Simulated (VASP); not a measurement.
# Al15N15O (a cell with a defect) in VASP: electric field gradients with PBE

Aim: the electric field gradients of Al15N15O (a cell with a defect) with PBE.

Everything below comes from runs of VASP 6.6.1. Logs are shortened: lines on timing, memory, paths and dates and some standing lists are left out, and cuts for length are marked.

## Step 1: The cell of the first run

The cell holds a defect, 31 atoms: a = 6.260 Å, b = 6.260 Å, c = 10.035 Å, α = 90.00°, β = 90.00°, γ = 120.00°.

## Step 2: Electric field gradients, PBE, collinear spin

File INCAR:

```
PREC = Accurate
ENCUT = 520
EDIFF = 1E-8
ISMEAR = -1
SIGMA = 0.01
LREAL = Auto
LASPH = True
NELM = 150
ALGO = Normal
ISIF = 2
LWAVE = False
LCHARG = False
ISPIN = 2
MAGMOM = 0 0 0 0 0 0 0 0 0 0 0 0 0 0 0 0.02 0.02 0.05 0.53 0.39 0.01 0.05 0 0.4 0.01 0.05 0 0.01 0.01 0 0
LORBIT = 11
NUPDOWN = 2.0
GGA = PE
LEFG = True
NBANDS = 88
KPAR = 2
NCORE = 2
```

File KPOINTS:

```
Automatic mesh
0
Gamma
  2 2 2
  0.5 0.5 0.5
```

File POSCAR:

```
Al15N15O
1.0
    6.2595139128      0.0000000578      0.0000000000
   -3.1297570064      5.4208980350      0.0000000000
    0.0000000000      0.0000000000     10.0348065929
Al O N
15 1 15
Direct
    0.3339123795      0.1683018025      0.2517760681
    0.3369962463      0.1662624925      0.7511146112
    0.1673217804      0.3356418593      1.0004185739
    0.3394946221      0.6696261860      0.2519266031
    0.1714819036      0.8354260705      0.4981343096
    0.3385648692      0.6758112882      0.7479443652
    0.1674906643      0.8345954502      1.0013803480
    0.8319788318      0.1623902215      0.2511249460
    0.6666813861      0.3312279981      0.4981366181
    0.8279957865      0.1650328994      0.7479241860
    0.6678430960      0.3355040973      1.0012595438
    0.8356523273      0.6668119480      0.2488670953
    0.6723335759      0.8280449870      0.5026429229
    0.8362514021      0.6673505895      0.7499191331
    0.6692843362      0.8336600688      0.9985635055
    0.3421019599      0.1605606561      0.4355078944
    0.1686986783      0.3329767961      0.1919601994
    0.3333924827      0.1690216681      0.9410079291
    0.1691380412      0.3353294900      0.7131641158
    0.3604773803      0.7074748613      0.4355281913
    0.1705840326      0.8346176374      0.1902835406
    0.3338025482      0.6706717128      0.9394790556
    0.1701864340      0.8372068043      0.6875606985
    0.7918554252      0.1394290798      0.4347417453
    0.6675407753      0.3320620738      0.1900639439
    0.8320667495      0.1694248868      0.9393481078
    0.6663166272      0.3331140239      0.6874519800
    0.8374463252      0.6648825438      0.4391098873
    0.6712807745      0.8302606496      0.1859020815
    0.8350366376      0.6680176348      0.9388764105
    0.6713684472      0.8323485134      0.6923063341
```

Potentials or basis: VASP PAW PBE potentials, release 64 (Al, O, N).

Run with:

```console
$ cat potpaw_PBE.64/Al/POTCAR potpaw_PBE.64/O/POTCAR potpaw_PBE.64/N/POTCAR > POTCAR
$ mpirun -np 4 vasp_std > vasp.out
```

OUTCAR:

```text
PREC = Accurate
   ENCUT = 520
   EDIFF = 1E-8
   ISMEAR = -1
   LREAL = Auto
   LASPH = True
   NELM = 150
   ISIF = 2
   ISPIN = 2
   LORBIT = 11
   NUPDOWN = 2.0
   GGA = PE

 ion  position               nearest neighbor table
   1  0.334  0.168  0.252-  16 1.85  17 1.89  21 1.91  25 1.91   9 3.06   5 3.06   7 3.10  11 3.10
                             3 3.10   4 3.12   8 3.12  12 3.13  12 3.13   8 3.14   4 3.14
   2  0.337  0.166  0.751-  19 1.87  23 1.89  27 1.90  18 1.91   6 3.08  10 3.08  11 3.09   7 3.09
                             3 3.10   9 3.10   5 3.11  14 3.13  14 3.13  10 3.18   6 3.18
   3  0.167  0.336  0.000-  18 1.90  22 1.92  26 1.92  17 1.92   8 3.10   2 3.10   1 3.10   4 3.11
                             7 3.12  11 3.13  15 3.13  15 3.13  10 3.13  11 3.13   6 3.13   7 3.14
   4  0.339  0.670  0.252-  20 1.85  21 1.91  29 1.92  17 1.92   5 3.06   8 3.08  13 3.10   3 3.11
                             7 3.11  15 3.11  12 3.11   1 3.12   1 3.14  12 3.15   8 3.18
   5  0.171  0.835  0.498-  20 1.84  16 1.87  23 1.90  28 1.91   1 3.06   4 3.06   6 3.07  12 3.09
                             9 3.10  13 3.10   2 3.11  14 3.11   9 3.16  13 3.16
   6  0.339  0.676  0.748-  19 1.88  23 1.89  31 1.89  22 1.92  13 3.06  10 3.06   5 3.07   2 3.08
                            15 3.09   7 3.11  14 3.12   3 3.13  14 3.14   2 3.18  10 3.20
   7  0.167  0.835  0.001-  22 1.89  21 1.90  30 1.91  18 1.91  12 3.07   2 3.09   1 3.10  14 3.10
                             4 3.11   6 3.11  15 3.12   3 3.12  11 3.13  11 3.13   3 3.14  15 3.14
   8  0.832  0.162  0.251-  24 1.86  25 1.91  29 1.92  17 1.92   9 3.07   4 3.08  15 3.10  11 3.10
                             3 3.10  13 3.11  12 3.11   1 3.12   1 3.14  12 3.15   4 3.18
   9  0.667  0.331  0.498-  24 1.84  16 1.87  27 1.90  28 1.90   1 3.06   8 3.07  10 3.07  13 3.09
[... 15 lines left out ...]
  18  0.333  0.169  0.941-   3 1.90   2 1.91  11 1.91   7 1.91
  19  0.169  0.335  0.713-   2 1.87   6 1.88  10 1.88
  20  0.360  0.707  0.436-  13 1.83   5 1.84   4 1.85
  21  0.171  0.835  0.190-   7 1.90  12 1.91   1 1.91   4 1.91
  22  0.334  0.671  0.939-   7 1.89  15 1.91   3 1.92   6 1.92
  23  0.170  0.837  0.688-   6 1.89   2 1.89   5 1.90  14 1.92
  24  0.792  0.139  0.435-  13 1.83   9 1.84   8 1.86
  25  0.668  0.332  0.190-  11 1.89  12 1.91   1 1.91   8 1.91
  26  0.832  0.169  0.939-  11 1.90  15 1.91   3 1.92  10 1.92
  27  0.666  0.333  0.687-  10 1.89   2 1.90   9 1.90  14 1.92
  28  0.837  0.665  0.439-  13 1.89   9 1.90   5 1.91  12 1.91
  29  0.671  0.830  0.186-  15 1.88  12 1.89   8 1.92   4 1.92
  30  0.835  0.668  0.939-  15 1.89  14 1.90  11 1.91   7 1.91
  31  0.671  0.832  0.692-  14 1.88  10 1.89   6 1.89  13 1.90

  LATTYP: Found a hexagonal cell.
 ALAT       =     6.2595139128
 C/A-ratio  =     1.6031287306

  Lattice vectors:

 A1 = (   6.2595139128,   0.0000000578,   0.0000000000)
 A2 = (  -3.1297570064,   5.4208980350,   0.0000000000)
 A3 = (   0.0000000000,   0.0000000000,  10.0348065929)

Analysis of symmetry for initial positions (statically):
=====================================================================
 Subroutine PRICEL returns:
 Original cell was already a primitive cell.

[... 2164 lines left out ...]
      1.59739      4.51208      6.94716        -0.169759      0.083268     -0.113661
 -----------------------------------------------------------------------------------
    total drift:                               -0.001047     -0.001389      0.008726

  FREE ENERGIE OF THE ION-ELECTRON SYSTEM (eV)
  ---------------------------------------------------
  free  energy   TOTEN  =      -226.9673406548 eV

  energy  without entropy=     -226.9673406542  energy(sigma->0) =     -226.96734065

 Electric field gradients (V/A^2)
---------------------------------------------------------------------
 ion       V_xx      V_yy      V_zz      V_xy      V_xz      V_yz
---------------------------------------------------------------------
   1      -8.964    -5.230    14.195     3.297    -3.949     2.257
   2      -5.241    -1.563     6.804     3.668     4.610    -2.663
   3      -2.680    -1.120     3.800     1.620     0.036     0.161
   4       3.996     4.197    -8.193     0.360     0.262    -6.131
   5     -18.216    18.987    -0.771    -0.723     9.076    -7.011
   6      -5.351    -6.470    11.821     0.427    -0.535     5.793
[... 23 lines left out ...]
  30      -0.292     1.072    -0.781     1.243     0.427    -0.224
  31       2.065     0.580    -2.644    -1.125    -3.515     2.195
---------------------------------------------------------------------

 Electric field gradients after diagonalization (V/A^2)
 (convention: |V_zz| > |V_xx| > |V_yy|)
----------------------------------------------------------------------
 ion       V_xx      V_yy      V_zz     asymmetry (V_yy - V_xx)/ V_zz
----------------------------------------------------------------------
   1     -11.686    -3.308    14.994       0.559
   2       8.569     0.699    -9.267       0.849
   3      -3.698    -0.109     3.807       0.943
   4       6.738     3.986   -10.724       0.257
   5      21.544     0.648   -22.192       0.942
   6      -8.258    -5.252    13.510       0.223
[... 23 lines left out ...]
  30      -1.400    -0.407     1.808       0.549
  31      -4.914    -0.018     4.932       0.993
----------------------------------------------------------------------

           NMR quadrupolar parameters

 Cq : quadrupolar parameter    Cq=e*Q*V_zz/h
 eta: asymmetry parameters     (V_yy - V_xx)/ V_zz
 Q  : nuclear electric quadrupole moment in mb (millibarn)
----------------------------------------------------------------------
 ion       Cq(MHz)       eta       Q (mb)
----------------------------------------------------------------------
   1       0.036       0.559       1.000
   2      -0.022       0.849       1.000
   3       0.009       0.943       1.000
   4      -0.026       0.257       1.000
   5      -0.054       0.942       1.000
   6       0.033       0.223       1.000
[... 23 lines left out ...]
  30       0.004       0.549       1.000
  31       0.012       0.993       1.000
----------------------------------------------------------------------

 total charge

# of ion       s       p       d       tot
------------------------------------------
    1        0.361   0.420   0.000   0.781
    2        0.370   0.443   0.000   0.813
    3        0.363   0.423   0.000   0.786
    4        0.367   0.433   0.000   0.800
    5        0.364   0.427   0.000   0.790
    6        0.368   0.438   0.000   0.806
[... 23 lines left out ...]
   30        1.223   2.629   0.000   3.852
   31        1.223   2.642   0.000   3.865
--------------------------------------------------
tot         25.487  49.101   0.000  74.588

 magnetization (x)

# of ion       s       p       d       tot
------------------------------------------
    1       -0.000   0.000   0.000   0.000
    2       -0.002  -0.003   0.000  -0.005
    3        0.001  -0.000   0.000   0.000
    4       -0.001  -0.001   0.000  -0.002
    5       -0.001  -0.001   0.000  -0.002
    6       -0.002  -0.003   0.000  -0.005
[... 23 lines left out ...]
   30       -0.000   0.001   0.000   0.001
   31       -0.000   0.001   0.000   0.001
--------------------------------------------------
tot          0.031   1.302   0.000   1.332
```

Run time: 12 min. Hardware: 4 MPI ranks of Oxide Virtual Turin-like, shared host; peak memory 0.48 GiB.

Results:

```yaml
Free_energy: -226.9673 eV
Pressure: 0.8 GPa
Largest_force: 0.397 eV/Å
Net_moment: 2.00 μB per cell
Site_moments: Al +0.00, -0.01, -0.00 (each value once); O +0.02; N +0.01, +0.04, +0.46, +0.35, +0.00, +0.36 (each value once) μB
Largest_electric_field_gradient_by_atom: Al +15.0, -9.3, +3.8, -10.7, -22.2, +13.5, +2.2, -10.3, -21.7, +13.3, +2.1, +5.2, -15.0, -3.9, +4.2; O -57.0; N -1.9, +3.0, +88.2, +56.0, +3.4, +3.6, -3.0, +58.2, +3.5, -2.8, +6.8, -4.6, +1.8, +4.9 (each value once) V/Å²
Valence_electrons_inside_the_program's_atomic_spheres: Al 0.78, 0.81, 0.79, 0.80, 0.83 (each value once); O 5.12; N 3.83, 3.84, 3.74, 3.78, 3.85, 3.87 (each value once)
```

Forces in eV/Å, atoms in the order of the input:
```
Al   0.073 -0.037 -0.130
Al   0.037 -0.009 -0.101
Al  -0.124  0.054 -0.152
Al   0.048 -0.189 -0.336
Al  -0.252  0.165  0.041
Al   0.102 -0.222  0.007
Al  -0.053  0.078 -0.144
Al   0.178  0.043 -0.279
Al  -0.198  0.085  0.018
Al   0.250  0.036 -0.010
Al  -0.078  0.004 -0.150
Al   0.133 -0.081 -0.127
Al   0.205 -0.073  0.239
Al   0.116 -0.086 -0.088
Al  -0.163  0.095 -0.164
O    0.329 -0.221 -0.022
N   -0.182  0.122  0.118
N    0.190 -0.098  0.121
N   -0.252  0.097  0.114
N   -0.120 -0.230  0.021
N   -0.172  0.074  0.176
N    0.146 -0.063  0.121
N   -0.127  0.091  0.041
N    0.121  0.277  0.048
N   -0.146  0.100  0.177
N    0.150 -0.112  0.149
N   -0.153  0.070  0.059
N    0.102 -0.058  0.101
N   -0.168  0.107  0.158
N    0.178 -0.104  0.109
N   -0.170  0.083 -0.114
```

Electric field gradients, principal values (V/Å²):
```tsv
atom	least	middle	greatest (by size)
1 Al	-3.308	-11.686	14.994
2 Al	0.699	8.569	-9.267
3 Al	-0.109	-3.698	3.807
4 Al	3.986	6.738	-10.724
5 Al	0.648	21.544	-22.192
6 Al	-5.252	-8.258	13.510
7 Al	-0.456	-1.779	2.235
8 Al	3.553	6.776	-10.329
9 Al	0.297	21.406	-21.704
10 Al	-5.378	-7.882	13.260
11 Al	-0.449	-1.682	2.130
12 Al	-0.343	-4.850	5.193
13 Al	4.866	10.150	-15.017
14 Al	1.076	2.808	-3.883
15 Al	-1.759	-2.408	4.166
16 O	26.167	30.810	-56.977
17 N	0.718	1.185	-1.903
18 N	-1.511	-1.539	3.050
19 N	-43.949	-44.250	88.199
20 N	-26.445	-29.569	56.014
21 N	-0.542	-2.854	3.396
22 N	-0.433	-3.188	3.620
23 N	0.501	2.466	-2.967
24 N	-27.657	-30.584	58.242
25 N	-0.437	-3.081	3.518
26 N	-0.493	-3.127	3.619
27 N	0.266	2.566	-2.833
28 N	-1.962	-4.818	6.780
29 N	1.807	2.745	-4.552
30 N	-0.407	-1.400	1.808
31 N	-0.018	-4.914	4.932
```

Caveat: the k points lie up to 0.58 Å⁻¹ apart; without QUAD_EFG the Cq values of the log hold for a quadrupole moment of 1 mb, not for the nuclei; the total moment is fixed, so each spin has its own Fermi level and the state may be an excited one.
